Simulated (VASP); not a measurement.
# Li in VASP: notebook

The runs below take Li through single point, relaxation of cell and atoms, with PBE.

Everything below comes from runs of VASP 6.6.1. Logs are shortened: lines on timing, memory, paths and dates and some standing lists are left out, and cuts for length are marked.

## (1) The cell of the first run

The typed cell holds 4 atoms: a = 4.260 Å, b = 4.260 Å, c = 4.359 Å, α = 90.00°, β = 90.00°, γ = 90.00°.

## (2) Single point, PBE

File INCAR:

```
SYSTEM = Li
ALGO = Normal
EDIFF = 1E-7
ENCUT = 520
GGA = PE
ISIF = 2
ISMEAR = 0
LASPH = .TRUE.
LCHARG = .FALSE.
LREAL = .FALSE.
LWAVE = .FALSE.
NBANDS = 14
NELM = 100
PREC = Accurate
SIGMA = 0.1
```

File KPOINTS:

```
k-points
0
G
  4 4 4
  0 0 0
```

File POSCAR:

```
Li
1.0
    4.2596870018      0.0000000000      0.0000000000
    0.0000000000      4.2596870018      0.0000000000
    0.0000000000      0.0000000000      4.3585832825
Li
4
Direct
    0.7498042840      0.7501728633      0.0000000000
    0.2498271367      0.7498042840      0.5000000000
    0.2501957160      0.2498271367      0.0000000000
    0.7501728633      0.2501957160      0.5000000000
```

Potentials or basis: VASP PAW PBE potentials, release 64 (Li_sv).

On the command line:

```sh
$ cat potpaw_PBE.64/Li_sv/POTCAR > POTCAR
$ mpirun -np 1 vasp_std > vasp.out
```

OUTCAR:

```text
SYSTEM = Li
   EDIFF = 1E-7
   ENCUT = 520
   GGA = PE
   ISIF = 2
   ISMEAR = 0
   LASPH = .TRUE.
   LREAL = .FALSE.
   NELM = 100
   PREC = Accurate

 ion  position               nearest neighbor table
   1  0.750  0.750  0.000-
   2  0.250  0.750  0.500-
   3  0.250  0.250  0.000-
   4  0.750  0.250  0.500-

  LATTYP: Found a simple tetragonal cell.
 ALAT       =     4.2596870018
 C/A-ratio  =     1.0232167952

  Lattice vectors:

 A1 = (   4.2596870018,   0.0000000000,   0.0000000000)
 A2 = (   0.0000000000,   4.2596870018,   0.0000000000)
 A3 = (   0.0000000000,   0.0000000000,   4.3585832825)

Analysis of symmetry for initial positions (statically):
=====================================================================
 Subroutine PRICEL returns:
 Original cell was already a primitive cell.

 Routine SETGRP: Setting up the symmetry group for a
 simple tetragonal supercell.

 Subroutine GETGRP returns: Found  8 space group operations
 (whereof  4 operations were pure point group operations)
 out of a pool of 16 trial point group operations.

The static configuration has the point symmetry C_2h.
 The point group associated with its full space group is C_4h.

Analysis of symmetry for dynamics (positions and initial velocities):
=====================================================================
 Subroutine PRICEL returns:
 Original cell was already a primitive cell.

 Routine SETGRP: Setting up the symmetry group for a
 simple tetragonal supercell.

 Subroutine GETGRP returns: Found  8 space group operations
 (whereof  4 operations were pure point group operations)
 out of a pool of 16 trial point group operations.

The dynamic configuration has the point symmetry C_2h.
 The point group associated with its full space group is C_4h.

 Subroutine INISYM returns: Found  8 space group operations
 (whereof  4 operations are pure point group operations),
 and found     1 'primitive' translations

----------------------------------------------------------------------------------------

                                     Primitive cell

  volume of cell :      79.0862

  direct lattice vectors                    reciprocal lattice vectors
     4.259687002  0.000000000  0.000000000     0.234759033  0.000000000  0.000000000
     0.000000000  4.259687002  0.000000000     0.000000000  0.234759033  0.000000000
[... 94 lines left out ...]
   NUPDOWN=      -1.0000    fix difference up-down
   EMIN   =  10.00;   EMAX   =-10.00  energy-range for DOS
   EFERMI =   0.00;   METHOD = LEGACY
   ISMEAR =     0;   SIGMA  =   0.10  broadening in eV -4-tet -1-fermi 0-gaus
   EFERMI_NEDOS =   21; number of points for ismear=-14 and -15
   IALGO  =     38    algorithm
   IMIX   =      4    mixing-type and parameters
     AMIX     =   0.40;   BMIX     =  1.00
     AMIX_MAG =   1.60;   BMIX_MAG =  1.00
  volume/ion in A,a.u.               =      19.77       133.43
  Fermi-wavevector in a.u.,A,eV,Ry     =   0.873176  1.650063 10.373570  0.762436
  Thomas-Fermi vector in A             =   1.992529
   LORBIT       =      0    0 simple, 1 ext, 2 COOP (PROOUT), +10 PAW based schemes
   GGA     = PE    functional components
   LHFCALC =     F    Hartree Fock is set to
   AEXX    =    0.0000 exact exchange contribution
   IVDW    =     0    specifies the selected vdW correction
   LEPSILON=     F    determine dielectric tensor
   LRPA    =     F    only Hartree local field effects (RPA)
 non-spin polarized calculation
 Gauss-broadening in eV      SIGMA  =   0.10
  energy-cutoff  :      520.00
  volume of cell :       79.09
 maximum number of plane-waves:      2160
 NGX is ok and might be reduce to    32

 number of electron      11.9999975 magnetization

 Free energy of the ion-electron system (eV)
  ---------------------------------------------------
  ext. energy  EPLUGINS =         0.00000000
  ---------------------------------------------------
  free energy    TOTEN  =        -7.59984583 eV

  energy without entropy =       -7.59223833  energy(sigma->0) =       -7.59604208

 E-fermi :   0.7391     XC(G=0):  -7.1050

 val. band max:        0.6694174298   @ k =   0.5000   0.5000   0.5000
 cond. band min:       0.7965380557   @ k =   0.2500   0.0000   0.2500
 fundamental gap:      0.1271206259
 Fermi energy:         0.7391271787

 k-point     1 :       0.0000    0.0000    0.0000
  band No.  band energies     occupation
      1     -45.7985      2.00000
      2     -45.7733      2.00000
      3     -45.7716      2.00000
      4     -45.7716      2.00000
      5      -2.8965      2.00000
      6       2.0480      0.00000
      7       2.3464      0.00000
      8       2.3464      0.00000
      9       5.2909      0.00000
     10       5.5937      0.00000
     11       5.5937      0.00000
     12       9.1090      0.00000
     13       9.1117      0.00000
     14       9.2207      0.00000
[... 275 lines left out ...]
      1     -45.7786      2.00000
      2     -45.7786      2.00000
      3     -45.7786      2.00000
      4     -45.7786      2.00000
      5       0.6694      1.67579
      6       0.6694      1.67579
      7       0.6694      1.67579
      8       0.6694      1.67579
      9       3.7062      0.00000
     10       3.7062      0.00000
     11       3.7062      0.00000
     12       3.7062      0.00000
     13      13.3334      0.00000
     14      13.3334      0.00000

------------------------ aborting loop because EDIFF is reached ----------------------------------------

  FORCE on cell =-STRESS in cart. coord.  units (eV):
  Direction    XX          YY          ZZ          XY          YZ          ZX
  --------------------------------------------------------------------------------------
  -------------------------------------------------------------------------------------
  Total        0.0426269      0.0426269      0.0880374     -0.0000000      0.0000000      0.0000000
  in kB        0.8635623      0.8635623      1.7835163     -0.0000000      0.0000000      0.0000000
  external PRESSURE =       1.1702136 kB  Pullay stress =       0.0000000 kB

 VOLUME and BASIS-vectors are now :
 -----------------------------------------------------------------------------
  energy-cutoff  :      520.00
  volume of cell :       79.09
      direct lattice vectors                 reciprocal lattice vectors
     4.259687002  0.000000000  0.000000000     0.234759033  0.000000000  0.000000000
     0.000000000  4.259687002  0.000000000     0.000000000  0.234759033  0.000000000
     0.000000000  0.000000000  4.358583282     0.000000000  0.000000000  0.229432349

 POSITION                                       TOTAL-FORCE (eV/Angst)
 -----------------------------------------------------------------------------------
      3.19393      3.19550      0.00000         0.001501     -0.001176     -0.000000
      1.06419      3.19393      2.17929         0.001176      0.001501      0.000000
      1.06576      1.06419      0.00000        -0.001501      0.001176      0.000000
      3.19550      1.06576      2.17929        -0.001176     -0.001501     -0.000000
 -----------------------------------------------------------------------------------
    total drift:                               -0.000000     -0.000000     -0.000000

  FREE ENERGIE OF THE ION-ELECTRON SYSTEM (eV)
  ---------------------------------------------------
  free  energy   TOTEN  =        -7.5998458325 eV

  energy  without entropy=       -7.5922383310  energy(sigma->0) =       -7.59604208
```

OSZICAR:

```text
N       E                     dE             d eps       ncg     rms          rms(c)
DAV:   1     0.509648617974E+02    0.50965E+02   -0.56332E+03   504   0.840E+02
DAV:   2     0.564326860324E+01   -0.45322E+02   -0.43603E+02   582   0.204E+02
DAV:   3    -0.726385758074E+01   -0.12907E+02   -0.12775E+02   972   0.522E+01
DAV:   4    -0.759225964077E+01   -0.32840E+00   -0.32803E+00   664   0.154E+01
DAV:   5    -0.760697334789E+01   -0.14714E-01   -0.14712E-01   756   0.218E+00    0.471E-01
DAV:   6    -0.760207992950E+01    0.48934E-02   -0.26822E-03   830   0.345E-01    0.277E-01
DAV:   7    -0.759985813689E+01    0.22218E-02   -0.51277E-03   974   0.301E-01    0.783E-02
DAV:   8    -0.759994295519E+01   -0.84818E-04   -0.38036E-04   812   0.150E-01    0.128E-01
DAV:   9    -0.759984415335E+01    0.98802E-04   -0.17731E-04   862   0.101E-01    0.246E-03
DAV:  10    -0.759984616900E+01   -0.20157E-05   -0.13093E-05   694   0.302E-02    0.891E-04
DAV:  11    -0.759984579189E+01    0.37711E-06   -0.39908E-07   686   0.458E-03    0.240E-04
DAV:  12    -0.759984583245E+01   -0.40561E-07   -0.20175E-08   504   0.123E-03
   1 F= -.75998458E+01 E0= -.75960421E+01  d E =-.760750E-02
```

stdout:

```text
POSCAR found type information on POSCAR Li
 POSCAR found :  1 types and       4 ions
 scaLAPACK will be used
 LDA part: xc-table for (Slater+PW92), standard interpolation
 POSCAR, INCAR and KPOINTS ok, starting setup
 FFT: planning ... GRIDC
 FFT: planning ... GRID_SOFT
 FFT: planning ... GRID
 WAVECAR not read
 entering main loop
```

It took 8.2 s on 1 thread of Intel Xeon 6975P-C (Granite Rapids), shared host; peak memory 0.16 GiB.

What came out:

| Property | Result |
| --- | --- |
| Free energy | -7.5998 eV |
| Band gap on the k mesh | zero (bands 6 and 7 overlap by 1.93 eV) |

Caveat: the k points lie up to 0.37 Å⁻¹ apart, too coarse for converged energies and pressures of a metal; the cutoff is under 1.25 times the usual one of these potentials, so pressure, stress and relaxed cells hold a basis-set (Pulay) error.

## (3) Single point, PBE

File INCAR:

```
PREC = Accurate ; ENCUT = 520
EDIFF = 1E-6 ; ISMEAR = 0
SIGMA = 0.2 ; LREAL = F
LASPH = T ; NELM = 100
ALGO = Normal ; ISIF = 2
LWAVE = F ; LCHARG = F
GGA = PE ; NBANDS = 22
```

File KPOINTS:

```
Automatic mesh
0
Gamma
  6 6 6
```

File POSCAR:

```
Li
1.0
    6.0745668163      0.0000000000      0.0000000000
    0.0000000000      6.0745668163      0.0000000000
   -3.0372834082     -3.0372834082      4.3823102334
Li
8
Direct
    0.2500000000      0.2500000000      0.0000000000
    0.2500000000      0.2500000000      0.5000000000
    0.7500000000      0.2500000000      0.5000000000
    0.7500000000      0.2500000000      0.0000000000
    0.2500000000      0.7500000000      0.5000000000
    0.2500000000      0.7500000000      0.0000000000
    0.7500000000      0.7500000000      0.0000000000
    0.7500000000      0.7500000000      0.5000000000
```

Potentials or basis: VASP PAW PBE potentials, release 64 (Li_sv).

On the command line:

```sh
$ cat potpaw_PBE.64/Li_sv/POTCAR > POTCAR
$ mpirun -np 1 vasp_std > vasp.out
```

It took 69 s on 1 thread of Intel Xeon 6975P-C (Granite Rapids), shared host; peak memory 0.31 GiB.

Results (log left out):

```
Free energy            : -15.2990 eV
Band gap on the k mesh : zero (bands 12 and 13 overlap by 1.00 eV)
```

Levels at points of the mesh, in eV from the Fermi level:
```
           k point  band 8  band 9  band 10  band 11  band 12  band 13  band 14  band 15  band 16  band 17
(0.00, 0.00, 0.00)  -46.45   -3.52     0.03     0.03     0.03     0.03     1.41     1.67     1.67     2.98
(0.50, 0.00, 0.00)  -46.45   -2.40    -2.40     0.47     0.47     0.59     0.59     0.59     0.59     4.40
(0.50, 0.50, 0.00)  -46.45   -1.99    -1.99    -0.53    -0.53    -0.53    -0.53     3.41     3.41     3.66
(0.00, 0.00, 0.50)  -46.45   -2.05    -2.05    -0.48    -0.48    -0.48    -0.48     3.58     3.58     3.58
```

Caveat: the cutoff is under 1.25 times the usual one of these potentials, so pressure, stress and relaxed cells hold a basis-set (Pulay) error.

## (4) Single point, PBE

File INCAR:

```
SYSTEM = Li
ALGO = Fast
EDIFF = 1E-6
ENCUT = 520
GGA = PE
ISIF = 2
ISMEAR = 0
LASPH = .True.
LCHARG = .False.
LREAL = .False.
LWAVE = .False.
NBANDS = 8
NELM = 60
PREC = Accurate
SIGMA = 0.1
```

File KPOINTS:

```
k-points
0
Gamma
  26 26 26
  0 0 0
```

File POSCAR:

```
Li
1.0
   -1.5186417041      1.5186417041      2.1911551167
    1.5186417041     -1.5186417041      2.1911551167
    1.5186417041      1.5186417041     -2.1911551167
Li
1
Direct
    0.5000000000      0.5000000000      0.0000000000
```

On the command line:

```sh
$ cat potpaw_PBE.64/Li_sv/POTCAR > POTCAR
$ mpirun -np 1 vasp_std > vasp.out
```

It took 96 s on 1 thread of Intel Xeon 6975P-C (Granite Rapids), shared host; peak memory 0.27 GiB.

The run converged. Its results:

```
Free energy            : -1.9071 eV
Band gap on the k mesh : zero (an odd number of electrons rules out a gap without spin polarisation)
```

Levels at points of the mesh, in eV from the Fermi level:
| k point | band 1 | band 2 | band 3 | band 4 | band 5 | band 6 | band 7 |
| --- | --- | --- | --- | --- | --- | --- | --- |
| (0.00, 0.00, 0.00) | -46.53 | -3.57 | 14.37 | 14.37 | 14.39 | 18.22 | 18.29 |
| (0.50, 0.00, 0.00) | -46.51 | -0.02 | 2.93 | 12.47 | 12.82 | 16.39 | 16.82 |
| (0.50, 0.50, 0.00) | -46.50 | 1.62 | 4.81 | 8.31 | 8.40 | 10.55 | 15.32 |
| (0.50, 0.50, 0.50) | -46.50 | 1.36 | 4.54 | 8.64 | 8.64 | 10.84 | 15.56 |

Caveat: the cutoff is under 1.25 times the usual one of these potentials, so pressure, stress and relaxed cells hold a basis-set (Pulay) error.

## (5) Single point, PBE

File INCAR:

```
PREC = Accurate
ENCUT = 520
EDIFF = 1E-7
ISMEAR = 0
SIGMA = 0.2
LREAL = False
LASPH = True
NELM = 100
ALGO = Fast
ISIF = 2
LWAVE = False
LCHARG = False
GGA = PE
NBANDS = 22
```

File KPOINTS:

```
regular mesh
0
Gamma
  6 6 6
```

File POSCAR:

```
Li
1.0
    6.1270488198      0.0569835770     -0.0006615346
    0.0584250068      6.1309762442      0.0006023862
   -3.0919497108     -3.0916003332      4.3113623955
Li
8
Direct
    0.2502637089      0.2504397551      0.0006533573
    0.2498917912      0.2497819613      0.4999163885
    0.7500176768      0.2496639884      0.4999620508
    0.7502952813      0.2501230137      0.0003527531
    0.2499076804      0.7504068680      0.4999909293
    0.2499872732      0.7499080010     -0.0001411549
    0.7495705391      0.7495106508     -0.0006315290
    0.7500660491      0.7501657618      0.4998972050
```

On the command line:

```sh
$ cat potpaw_PBE.64/Li_sv/POTCAR > POTCAR
$ mpirun -np 1 vasp_std > vasp.out
```

Wall time 7.9 min (1 thread of Intel Xeon 6975P-C (Granite Rapids), shared host); peak memory 0.46 GiB.

It converged, with:

| Quantity | Value |
| --- | --- |
| Free energy | -15.2991 eV |
| Band gap on the k mesh | zero (bands 12 and 13 overlap by 1.02 eV) |

Forces on the atoms (eV/Å):
```
Li   0.001 -0.001 -0.001
Li   0.000  0.000  0.001
Li   0.000  0.001  0.000
Li  -0.001  0.000 -0.001
Li   0.000 -0.001  0.001
Li  -0.001  0.001 -0.001
Li   0.001  0.001  0.000
Li   0.000 -0.002  0.001
```

Levels at points of the mesh, in eV from the Fermi level:
| k point | band 8 | band 9 | band 10 | band 11 | band 12 | band 13 | band 14 | band 15 | band 16 | band 17 |
| --- | --- | --- | --- | --- | --- | --- | --- | --- | --- | --- |
| (0.00, 0.00, 0.00) | -46.45 | -3.51 | 0.03 | 0.03 | 0.03 | 0.03 | 1.44 | 1.62 | 1.68 | 2.97 |
| (0.50, 0.00, 0.00) | -46.46 | -2.40 | -2.40 | 0.49 | 0.49 | 0.57 | 0.57 | 0.59 | 0.59 | 4.38 |
| (0.00, 0.50, 0.00) | -46.46 | -2.40 | -2.40 | 0.49 | 0.49 | 0.57 | 0.57 | 0.59 | 0.60 | 4.38 |
| (0.50, 0.50, 0.00) | -46.45 | -1.98 | -1.98 | -0.53 | -0.53 | -0.53 | -0.53 | 3.44 | 3.44 | 3.62 |
| (0.00, 0.00, 0.50) | -46.45 | -2.00 | -2.00 | -0.52 | -0.52 | -0.52 | -0.52 | 3.42 | 3.42 | 3.66 |
| (0.50, 0.00, 0.50) | -46.46 | -2.40 | -2.40 | 0.48 | 0.48 | 0.57 | 0.57 | 0.59 | 0.60 | 4.39 |
| (0.00, 0.50, 0.50) | -46.46 | -2.40 | -2.40 | 0.49 | 0.49 | 0.56 | 0.57 | 0.59 | 0.60 | 4.39 |
| (0.50, 0.50, 0.50) | -46.45 | -2.04 | -2.04 | -0.48 | -0.48 | -0.48 | -0.48 | 3.54 | 3.55 | 3.60 |

Caveat: the cutoff is under 1.25 times the usual one of these potentials, so pressure, stress and relaxed cells hold a basis-set (Pulay) error.

## (6) Relaxation of cell and atoms, PBE

File INCAR:

```
  PREC = Accurate
  ENCUT = 600
  EDIFF = 1E-7
  ISMEAR = 0
  SIGMA = 0.1
  LREAL = False
  LASPH = True
  NELM = 80
  ALGO = Fast
  ISIF = 3
  LWAVE = False
  LCHARG = False
  GGA = PE
  IBRION = 2
  NSW = 100
  EDIFFG = -0.01
```

File KPOINTS:

```
Automatic mesh
0
Gamma
  26 26 26
```

File POSCAR:

```
Li
1.0
   -1.5060267824      1.5060267824      2.1792916413
    1.5060267824     -1.5060267824      2.1792916413
    1.5060267824      1.5060267824     -2.1792916413
Li
1
Direct
    0.5000000000      0.5000000000      0.0000000000
```

Potentials or basis: VASP PAW PBE potentials, release 64 (Li_sv).

On the command line:

```sh
$ cat potpaw_PBE.64/Li_sv/POTCAR > POTCAR
$ mpirun -np 1 vasp_std > vasp.out
```

Run time: 2.1 min. Hardware: 1 thread of Intel Xeon 6975P-C (Granite Rapids), shared host; peak memory 0.27 GiB.

The run converged. Its results:

| Item | Value |
| --- | --- |
| Free energy | -1.9065 eV |
| Relaxed volume | 20.07 Å³/atom |
| Relaxed cell | a = 3.061 Å, b = 3.061 Å, c = 3.061 Å, α = 120.71°, β = 120.71°, γ = 88.77° |
| Space group after relaxing (to 0.1 Å) | Fm-3m (No. 225) |
| Energy gained by relaxing | 0.2 meV/atom |
| Ionic steps | 3 |
| Pressure after relaxing | 0.0 GPa |
| Band gap on the k mesh | zero (an odd number of electrons rules out a gap without spin polarisation) |

The path:
```tsv
step	energy change (eV)	largest force (eV/Å)	pressure (GPa)	volume (Å³)
1	0.0000	0.0000	0.21	19.77
2	-0.0001	0.0000	0.16	19.84
3	-0.0002	0.0000	0.01	20.07
```

Final structure:
```yaml
crystal:
  lattice:
    - [-1.51426, 1.51426, 2.18781]
    - [1.51426, -1.51426, 2.18781]
    - [1.51426, 1.51426, -2.18781]
  atoms:
    - { symbol: Li, position: [0.50000, 0.50000, 0.00000] }
```

Levels at points of the mesh, in eV from the Fermi level:
```csv
k point,band 1,band 2,band 3,band 4,band 5
"(0.00, 0.00, 0.00)",-46.51,-3.58,14.45,14.45,14.47
"(0.50, 0.00, 0.00)",-46.49,-0.02,2.96,12.52,12.90
"(0.50, 0.50, 0.00)",-46.49,1.63,4.84,8.34,8.44
"(0.50, 0.50, 0.50)",-46.49,1.35,4.55,8.70,8.70
```

Caveat: the cutoff is under 1.25 times the usual one of these potentials, so pressure, stress and relaxed cells hold a basis-set (Pulay) error.

## (7) Summary

```csv
task,cell,k mesh,cutoff (eV),smearing,gap on the mesh (eV)
single point,"a = 4.260, b = 4.260, c = 4.359 Å, 4 atoms, atomic positions A",4 × 4 × 4,520,gaussian 0.1 eV,none
single point,"a = 6.075, b = 6.075, c = 6.136 Å, angles 119.7, 119.7, 90.0°, 8 atoms, atomic positions B",6 × 6 × 6,520,gaussian 0.2 eV,none
single point,"a = 3.068 Å, angles 120.7, 120.7, 88.9°, 1 atom, atomic positions C",26 × 26 × 26,520,gaussian 0.1 eV,none
single point,"a = 6.127, b = 6.131, c = 6.141 Å, angles 120.5, 120.5, 88.9°, 8 atoms, atomic positions D",6 × 6 × 6,520,gaussian 0.2 eV,none
relaxation of cell and atoms,"relaxed from a = 3.047 Å, angles 120.8, 120.8, 88.7°, 1 atom, atomic positions C",26 × 26 × 26,600,gaussian 0.1 eV,none
```

Alike in all rows: level PBE; potentials or basis VASP PAW PBE potentials, release 64 (Li_sv); no spin polarisation.

Caveats: some runs use coarse meshes; the cutoff is under 1.25 times the usual one of these potentials, so pressure, stress and relaxed cells hold a basis-set (Pulay) error.

Absolute energies hang on the potentials; compare differences alone.

The gap in the log of VASP goes by the Fermi energy; the results here count the filled bands.